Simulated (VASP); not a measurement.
# Al3Pd in VASP: a series of runs, part 2 of 3

VASP 6.6.1. Earlier steps stand in the parts before.

**3. Single point, PBE**

Contents of INCAR:

```
  ALGO = Normal
  EDIFF = 1E-6
  ENCUT = 520
  GGA = PE
  ISIF = 2
  ISMEAR = -1
  LASPH = T
  LCHARG = F
  LREAL = F
  LWAVE = F
  NBANDS = 18
  NELM = 60
  PREC = Accurate
  SIGMA = 0.15
```

Contents of KPOINTS:

```
k-points
0
Gamma
  6 6 6
```

Contents of POSCAR:

```
Al3Pd
1.0
    3.9469100000      0.0000000000      0.0000000000
    0.0000000000      3.9469100000      0.0000000000
    0.0000000000      0.0000000000      3.9469100000
Al Pd
3 1
Direct
    0.0000000000      0.5000000000      0.5000000000
    0.5000000000      0.0000000000      0.5000000000
    0.5000000000      0.4746637243      0.0000000000
    0.0000000000      0.0000000000      0.0000000000
```

Potentials or basis: VASP PAW PBE potentials, release 64 (Al, Pd).

The run is started by

```bash
$ cat potpaw_PBE.64/Al/POTCAR potpaw_PBE.64/Pd/POTCAR > POTCAR
$ mpirun -np 1 vasp_std > vasp.out
```

OUTCAR:

```text
EDIFF = 1E-6
   ENCUT = 520
   GGA = PE
   ISIF = 2
   ISMEAR = -1
   LASPH = T
   LREAL = F
   NELM = 60
   PREC = Accurate

 ion  position               nearest neighbor table
   1  0.000  0.500  0.500-   2 2.79   4 2.79   4 2.79   2 2.79   4 2.79   4 2.79   2 2.79   2 2.79
                             3 2.79   3 2.79   3 2.79   3 2.79
   2  0.500  0.000  0.500-   3 2.72   3 2.72   4 2.79   1 2.79   4 2.79   1 2.79   1 2.79   4 2.79
                             4 2.79   1 2.79   3 2.86   3 2.86
   3  0.500  0.475  0.000-   2 2.72   4 2.72   2 2.72   4 2.72   1 2.79   1 2.79   1 2.79   1 2.79
                             4 2.86   2 2.86   2 2.86   4 2.86
   4  0.000  0.000  0.000-   3 2.72   3 2.72   1 2.79   1 2.79   2 2.79   1 2.79   1 2.79   2 2.79
                             2 2.79   2 2.79   3 2.86   3 2.86

  LATTYP: Found a simple cubic cell.
 ALAT       =     3.9469100000

  Lattice vectors:

 A1 = (   3.9469100000,   0.0000000000,   0.0000000000)
 A2 = (   0.0000000000,   3.9469100000,   0.0000000000)
 A3 = (   0.0000000000,   0.0000000000,   3.9469100000)

Analysis of symmetry for initial positions (statically):
[... 173 lines left out ...]
  free energy    TOTEN  =       -17.87680815 eV

  energy without entropy =      -17.76891953  energy(sigma->0) =      -17.82286384

 E-fermi :   9.3293     XC(G=0): -11.0653

 val. band max:        9.2958084154   @ k =   0.5000   0.3333   0.5000
 cond. band min:       9.3443678125   @ k =   0.3333   0.5000   0.5000
 fundamental gap:      0.0485593971
 Fermi energy:         9.3293016809

 k-point     1 :       0.0000    0.0000    0.0000
  band No.  band energies     occupation
      1      -1.7696      2.00000
      2       4.2334      2.00000
      3       4.2517      2.00000
      4       5.5884      2.00000
      5       5.6015      2.00000
      6       5.6018      2.00000
[... 481 lines left out ...]
      5       4.8804      2.00000
      6       5.5073      2.00000
[... 10 lines left out ...]
     17      16.8995      0.00000
     18      17.9206      0.00000

 [... further k-points ...]
[... 5 lines left out ...]
  --------------------------------------------------------------------------------------
  -------------------------------------------------------------------------------------
  Total        0.5381595      0.5736662      0.5933654      0.0000000      0.0000000      0.0000000
  in kB       14.0232914     14.9485182     15.4618381      0.0000000      0.0000000      0.0000000
  external PRESSURE =      14.8112159 kB  Pullay stress =       0.0000000 kB

 VOLUME and BASIS-vectors are now :
 -----------------------------------------------------------------------------
  energy-cutoff  :      520.00
  volume of cell :       61.49
      direct lattice vectors                 reciprocal lattice vectors
     3.946910000  0.000000000  0.000000000     0.253362757  0.000000000  0.000000000
     0.000000000  3.946910000  0.000000000     0.000000000  0.253362757  0.000000000
     0.000000000  0.000000000  3.946910000     0.000000000  0.000000000  0.253362757

 POSITION                                       TOTAL-FORCE (eV/Angst)
 -----------------------------------------------------------------------------------
      0.00000      1.97345      1.97345         0.000000      0.012241      0.000000
      1.97345      0.00000      1.97345         0.000000     -0.346864      0.000000
      1.97345      1.87346      0.00000         0.000000      0.471306      0.000000
      0.00000      0.00000      0.00000         0.000000     -0.136684      0.000000
 -----------------------------------------------------------------------------------
    total drift:                                0.000000     -0.000843     -0.000000

  FREE ENERGIE OF THE ION-ELECTRON SYSTEM (eV)
  ---------------------------------------------------
  free  energy   TOTEN  =       -17.8768081540 eV

  energy  without entropy=      -17.7689195306  energy(sigma->0) =      -17.82286384
```

OSZICAR:

```text
N       E                     dE             d eps       ncg     rms          rms(c)
DAV:   1     0.546312446988E+02    0.54631E+02   -0.73487E+03  2304   0.868E+02
DAV:   2    -0.164032567737E+02   -0.71035E+02   -0.65191E+02  2616   0.165E+02
DAV:   3    -0.184488923423E+02   -0.20456E+01   -0.20225E+01  2936   0.264E+01
DAV:   4    -0.184655280626E+02   -0.16636E-01   -0.16626E-01  2694   0.267E+00
DAV:   5    -0.184657757277E+02   -0.24767E-03   -0.24766E-03  2734   0.327E-01    0.810E+00
DAV:   6    -0.181713073303E+02    0.29447E+00   -0.34623E+00  2416   0.189E+01    0.506E+00
DAV:   7    -0.179110743831E+02    0.26023E+00   -0.65406E-01  2444   0.974E+00    0.230E+00
DAV:   8    -0.178817170042E+02    0.29357E-01   -0.54750E-02  2484   0.128E+00    0.547E-01
DAV:   9    -0.178769033464E+02    0.48137E-02   -0.10514E-02  2474   0.112E+00    0.148E-01
DAV:  10    -0.178768096234E+02    0.93723E-04   -0.58858E-04  2594   0.173E-01    0.606E-02
DAV:  11    -0.178768089177E+02    0.70571E-06   -0.19892E-05  2668   0.336E-02    0.305E-02
DAV:  12    -0.178768081540E+02    0.76368E-06   -0.36712E-06  2540   0.104E-02
   1 F= -.17876808E+02 E0= -.17822864E+02  d E =-.107889E+00
```

Wall time 24 s (1 thread of Intel Xeon 6975P-C (Granite Rapids), shared host); peak memory 0.21 GiB.

Results:

```
Free energy   : -17.8768 eV
Pressure      : 1.5 GPa
Largest force : 0.471 eV/Å
```

Forces on the atoms (eV/Å):
```
Al   0.000  0.012  0.000
Al   0.000 -0.347  0.000
Al   0.000  0.471  0.000
Pd   0.000 -0.137  0.000
```

Levels at points of the mesh, in eV from the Fermi level:
| k point | band 6 | band 7 | band 8 | band 9 | band 10 | band 11 | band 12 | band 13 |
| --- | --- | --- | --- | --- | --- | --- | --- | --- |
| (0.00, 0.00, 0.00) | -3.73 | -2.34 | -2.33 | -2.32 | 0.05 | 1.73 | 1.75 | 5.75 |
| (0.50, 0.00, 0.00) | -3.65 | -3.19 | 0.50 | 0.51 | 0.85 | 1.10 | 1.11 | 1.39 |
| (0.00, 0.50, 0.00) | -3.65 | -3.18 | 0.44 | 0.49 | 0.89 | 1.12 | 1.17 | 1.38 |
| (0.00, 0.00, 0.50) | -3.66 | -3.18 | 0.51 | 0.53 | 0.86 | 1.11 | 1.11 | 1.39 |
| (0.50, 0.50, 0.00) | -4.24 | -3.23 | -2.84 | -2.57 | 1.08 | 3.53 | 3.55 | 3.98 |
| (0.00, 0.50, 0.50) | -4.24 | -3.22 | -2.83 | -2.57 | 1.08 | 3.51 | 3.55 | 3.95 |
| (0.50, 0.00, 0.50) | -4.23 | -3.23 | -2.84 | -2.57 | 1.07 | 3.36 | 3.55 | 3.99 |
| (0.50, 0.50, 0.50) | -3.74 | -3.74 | -3.21 | -3.20 | -1.26 | -0.71 | -0.71 | -0.70 |

**4. Single point, PBE**

Contents of INCAR:

```
ALGO = Normal ; EDIFF = 1E-6
ENCUT = 520 ; GGA = PE
ISIF = 2 ; ISMEAR = -1
LASPH = True ; LCHARG = False
LREAL = False ; LWAVE = False
NBANDS = 18 ; NELM = 60
PREC = Accurate ; SIGMA = 0.15
```

KPOINTS is that of step 3.

Edit POSCAR of step 3 so:

```diff
@@ -10,3 +10,3 @@
     0.5000000000      0.0000000000      0.5000000000
-    0.5000000000      0.4746637243      0.0000000000
+    0.5000000000      0.4873318621      0.0000000000
     0.0000000000      0.0000000000      0.0000000000
```

Potentials or basis: VASP PAW PBE potentials, release 64 (Al, Pd).

The run is started by

```bash
$ cat potpaw_PBE.64/Al/POTCAR potpaw_PBE.64/Pd/POTCAR > POTCAR
$ mpirun -np 1 vasp_std > vasp.out
```

OUTCAR:

```text
EDIFF = 1E-6
   ENCUT = 520
   GGA = PE
   ISIF = 2
   ISMEAR = -1
   LASPH = True
   LREAL = False
   NELM = 60
   PREC = Accurate

 ion  position               nearest neighbor table
   1  0.000  0.500  0.500-   2 2.79   4 2.79   4 2.79   2 2.79   4 2.79   4 2.79   2 2.79   2 2.79
                             3 2.79   3 2.79   3 2.79   3 2.79
   2  0.500  0.000  0.500-   3 2.76   3 2.76   4 2.79   1 2.79   4 2.79   1 2.79   1 2.79   4 2.79
                             4 2.79   1 2.79   3 2.83   3 2.83
   3  0.500  0.487  0.000-   2 2.76   4 2.76   2 2.76   4 2.76   1 2.79   1 2.79   1 2.79   1 2.79
                             4 2.83   2 2.83   2 2.83   4 2.83
   4  0.000  0.000  0.000-   3 2.76   3 2.76   1 2.79   1 2.79   2 2.79   1 2.79   1 2.79   2 2.79
                             2 2.79   2 2.79   3 2.83   3 2.83

  LATTYP: Found a simple cubic cell.
 ALAT       =     3.9469100000

  Lattice vectors:

 A1 = (   3.9469100000,   0.0000000000,   0.0000000000)
 A2 = (   0.0000000000,   3.9469100000,   0.0000000000)
 A3 = (   0.0000000000,   0.0000000000,   3.9469100000)

Analysis of symmetry for initial positions (statically):
=====================================================================
 Subroutine PRICEL returns:
 Original cell was already a primitive cell.

 Routine SETGRP: Setting up the symmetry group for a
 simple cubic supercell.

 Subroutine GETGRP returns: Found  4 space group operations
 (whereof  4 operations were pure point group operations)
 out of a pool of 48 trial point group operations.

The static configuration has the point symmetry C_2v.

Analysis of symmetry for dynamics (positions and initial velocities):
=====================================================================
 Subroutine PRICEL returns:
 Original cell was already a primitive cell.

 Routine SETGRP: Setting up the symmetry group for a
 simple cubic supercell.

 Subroutine GETGRP returns: Found  4 space group operations
 (whereof  4 operations were pure point group operations)
 out of a pool of 48 trial point group operations.

The dynamic configuration has the point symmetry C_2v.

 Subroutine INISYM returns: Found  4 space group operations
 (whereof  4 operations are pure point group operations),
 and found     1 'primitive' translations

----------------------------------------------------------------------------------------

                                     Primitive cell

  volume of cell :      61.4854

  direct lattice vectors                    reciprocal lattice vectors
     3.946910000  0.000000000  0.000000000     0.253362757  0.000000000  0.000000000
     0.000000000  3.946910000  0.000000000     0.000000000  0.253362757  0.000000000
     0.000000000  0.000000000  3.946910000     0.000000000  0.000000000  0.253362757

  length of vectors
     3.946910000  3.946910000  3.946910000     0.253362757  0.253362757  0.253362757

  position of ions in fractional coordinates (direct lattice)
     0.000000000  0.500000000  0.500000000
     0.500000000  0.000000000  0.500000000
     0.500000000  0.487331862  0.000000000
     0.000000000  0.000000000  0.000000000

  ion indices of the primitive-cell ions
   primitive index   ion index
                 1           1
                 2           2
                 3           3
                 4           4

----------------------------------------------------------------------------------------

 KPOINTS: k-points

Automatic generation of k-mesh.
 Grid dimensions read from file:
 generate k-points for:    6    6    6

 Generating k-lattice:

  Cartesian coordinates                     Fractional coordinates (reciprocal lattice)
     0.042227126  0.000000000  0.000000000     0.166666667  0.000000000  0.000000000
     0.000000000  0.042227126  0.000000000     0.000000000  0.166666667  0.000000000
     0.000000000  0.000000000  0.042227126     0.000000000  0.000000000  0.166666667

  Length of vectors
     0.042227126  0.042227126  0.042227126

  Shift w.r.t. Gamma in fractional coordinates (k-lattice)
     0.000000000  0.000000000  0.000000000

 Subroutine IBZKPT returns following result:
 ===========================================

 Found     64 irreducible k-points:

 Following reciprocal coordinates:
            Coordinates               Weight
  0.000000  0.000000  0.000000      1.000000
  0.166667  0.000000  0.000000      2.000000
  0.000000  0.166667  0.000000      2.000000
  0.000000  0.000000  0.166667      2.000000
  0.333333  0.000000  0.000000      2.000000
  0.000000  0.333333  0.000000      2.000000
[... 16 lines left out ...]
 -0.166667  0.500000  0.000000      2.000000
  0.500000  0.000000  0.166667      2.000000
 [... further k-points ...]
   k-points           NKPTS =     64   k-points in BZ     NKDIM =     64   number of bands    NBANDS=     18
   number of dos      NEDOS =    301   number of ions     NIONS =      4
   total plane-waves  NPLWV =  27000
   dimension x,y,z NGX =    30 NGY =   30 NGZ =   30
   dimension x,y,z NGXF=    60 NGYF=   60 NGZF=   60
   ions per type =               3   1
   NGX,Y,Z   is equivalent  to a cutoff of  12.64, 12.64, 12.64 a.u.
   NGXF,Y,Z  is equivalent  to a cutoff of  25.27, 25.27, 25.27 a.u.
 SYSTEM =  unknown system
   PREC   = accura    normal or accurate (medium, high low for compatibility)
   ISTART =      0    job   : 0-new  1-cont  2-samecut
   ICHARG =      2    charge: 1-file 2-atom 10-const
   ISPIN  =      1    spin polarized calculation?
   LNONCOLLINEAR =      F non collinear calculations
   LSORBIT =      F    spin-orbit coupling
   LASPH  =      T    aspherical Exc in radial PAW
   ENCUT  =  520.0 eV  38.22 Ry    6.18 a.u.   7.34  7.34  7.34*2*pi/ulx,y,z
   NELM   =     60;   NELMIN=  2; NELMDL= -5     # of ELM steps
   EDIFF  = 0.1E-05   stopping-criterion for ELM
   LREAL  =      F    real-space projection
   EDIFFG = 0.1E-04   stopping-criterion for IOM
   NSW    =      0    number of steps for IOM
   IBRION =     -1    ionic relax: 0-MD 1-quasi-New 2-CG
   NFREE  =      0    steps in history (QN), initial steepest desc. (CG)
   ISIF   =      2    stress and relaxation
   ISYM   =      2    0-nonsym 1-usesym 2-fastsym
   POTIM  = 0.5000    time-step for ionic-motion
   TEBEG  =    0.0;   TEEND  =   0.0 temperature during run
   PSTRESS=    0.0 pullay stress
   NELECT =      19.0000    total number of electrons
   NUPDOWN=      -1.0000    fix difference up-down
   EMIN   =  10.00;   EMAX   =-10.00  energy-range for DOS
   EFERMI =   0.00;   METHOD = LEGACY
   ISMEAR =    -1;   SIGMA  =   0.15  broadening in eV -4-tet -1-fermi 0-gaus
   EFERMI_NEDOS =   21; number of points for ismear=-14 and -15
   IALGO  =     38    algorithm
   IMIX   =      4    mixing-type and parameters
     AMIX     =   0.40;   BMIX     =  1.00
     AMIX_MAG =   1.60;   BMIX_MAG =  1.00
  volume/ion in A,a.u.               =      15.37       103.73
  Fermi-wavevector in a.u.,A,eV,Ry     =   1.106799  2.091547 16.667195  1.225004
  Thomas-Fermi vector in A             =   2.243305
   LORBIT       =      0    0 simple, 1 ext, 2 COOP (PROOUT), +10 PAW based schemes
   GGA     = PE    functional components
   LHFCALC =     F    Hartree Fock is set to
   AEXX    =    0.0000 exact exchange contribution
   IVDW    =     0    specifies the selected vdW correction
   LEPSILON=     F    determine dielectric tensor
   LRPA    =     F    only Hartree local field effects (RPA)
 non-spin polarized calculation
  energy-cutoff  :      520.00
  volume of cell :       61.49
 maximum number of plane-waves:      1675
 NGX is ok and might be reduce to    30
   NGX = 15   NGY = 15   NGZ = 15

 number of electron      19.0000003 magnetization

 Free energy of the ion-electron system (eV)
  ---------------------------------------------------
  ext. energy  EPLUGINS =         0.00000000
  ---------------------------------------------------
  free energy    TOTEN  =       -17.89441566 eV

  energy without entropy =      -17.78647237  energy(sigma->0) =      -17.84044401

 E-fermi :   9.3302     XC(G=0): -11.0663

 val. band max:        9.3247604046   @ k =   0.5000   0.5000   0.3333
 cond. band min:       9.3831077314   @ k =   0.0000   0.0000   0.0000
 fundamental gap:      0.0583473267
 Fermi energy:         9.3302153998

 k-point     1 :       0.0000    0.0000    0.0000
  band No.  band energies     occupation
      1      -1.7682      2.00000
      2       4.2486      2.00000
      3       4.2532      2.00000
      4       5.6051      2.00000
      5       5.6084      2.00000
      6       5.6084      2.00000
[... 481 lines left out ...]
      5       4.8771      2.00000
      6       5.5121      2.00000
[... 10 lines left out ...]
     17      16.8973      0.00000
     18      17.9165      0.00000

 [... further k-points ...]
[... 5 lines left out ...]
  --------------------------------------------------------------------------------------
  -------------------------------------------------------------------------------------
  Total        0.4914486      0.5005548      0.5053051      0.0000000      0.0000000      0.0000000
  in kB       12.8061037     13.0433923     13.1671750      0.0000000      0.0000000      0.0000000
  external PRESSURE =      13.0055570 kB  Pullay stress =       0.0000000 kB

 VOLUME and BASIS-vectors are now :
 -----------------------------------------------------------------------------
  energy-cutoff  :      520.00
  volume of cell :       61.49
      direct lattice vectors                 reciprocal lattice vectors
     3.946910000  0.000000000  0.000000000     0.253362757  0.000000000  0.000000000
     0.000000000  3.946910000  0.000000000     0.000000000  0.253362757  0.000000000
     0.000000000  0.000000000  3.946910000     0.000000000  0.000000000  0.253362757

 POSITION                                       TOTAL-FORCE (eV/Angst)
 -----------------------------------------------------------------------------------
      0.00000      1.97345      1.97345         0.000000      0.006080      0.000000
      1.97345      0.00000      1.97345         0.000000     -0.173055      0.000000
      1.97345      1.92345      0.00000         0.000000      0.234236      0.000000
      0.00000      0.00000      0.00000         0.000000     -0.067262      0.000000
 -----------------------------------------------------------------------------------
    total drift:                                0.000000     -0.000274     -0.000000

  FREE ENERGIE OF THE ION-ELECTRON SYSTEM (eV)
  ---------------------------------------------------
  free  energy   TOTEN  =       -17.8944156636 eV

  energy  without entropy=      -17.7864723655  energy(sigma->0) =      -17.84044401
```

OSZICAR:

```text
N       E                     dE             d eps       ncg     rms          rms(c)
DAV:   1     0.545850448109E+02    0.54585E+02   -0.73478E+03  2304   0.868E+02
DAV:   2    -0.164189177808E+02   -0.71004E+02   -0.65167E+02  2616   0.165E+02
DAV:   3    -0.184626989537E+02   -0.20438E+01   -0.20207E+01  2942   0.264E+01
DAV:   4    -0.184793477413E+02   -0.16649E-01   -0.16640E-01  2676   0.267E+00
DAV:   5    -0.184795944593E+02   -0.24672E-03   -0.24671E-03  2730   0.326E-01    0.808E+00
DAV:   6    -0.181892589421E+02    0.29034E+00   -0.34571E+00  2410   0.189E+01    0.506E+00
DAV:   7    -0.179285827760E+02    0.26068E+00   -0.65210E-01  2422   0.972E+00    0.229E+00
DAV:   8    -0.178993103705E+02    0.29272E-01   -0.53777E-02  2476   0.128E+00    0.544E-01
DAV:   9    -0.178945018944E+02    0.48085E-02   -0.10339E-02  2494   0.111E+00    0.147E-01
DAV:  10    -0.178944167258E+02    0.85169E-04   -0.55177E-04  2598   0.165E-01    0.582E-02
DAV:  11    -0.178944168503E+02   -0.12445E-06   -0.16491E-05  2672   0.301E-02    0.328E-02
DAV:  12    -0.178944158167E+02    0.10335E-05   -0.32178E-06  2474   0.971E-03    0.274E-03
DAV:  13    -0.178944156636E+02    0.15316E-06   -0.16212E-07  1310   0.247E-03
   1 F= -.17894416E+02 E0= -.17840444E+02  d E =-.107943E+00
```

stdout:

```text
POSCAR found type information on POSCAR AlPd
 POSCAR found :  2 types and       4 ions
 scaLAPACK will be used
 LDA part: xc-table for (Slater+PW92), standard interpolation
 POSCAR, INCAR and KPOINTS ok, starting setup
 FFT: planning ... GRIDC
 FFT: planning ... GRID_SOFT
 FFT: planning ... GRID
 WAVECAR not read
 entering main loop
```

It took 25 s on 1 thread of Intel Xeon 6975P-C (Granite Rapids), shared host; peak memory 0.21 GiB.

Results:

```yaml
Free_energy: -17.8944 eV
Pressure: 1.3 GPa
Largest_force: 0.234 eV/Å
```

Forces in eV/Å, atoms in the order of the input:
```
Al   0.000  0.006  0.000
Al   0.000 -0.173  0.000
Al   0.000  0.234  0.000
Pd   0.000 -0.067  0.000
```

[end of part 2 of 3]
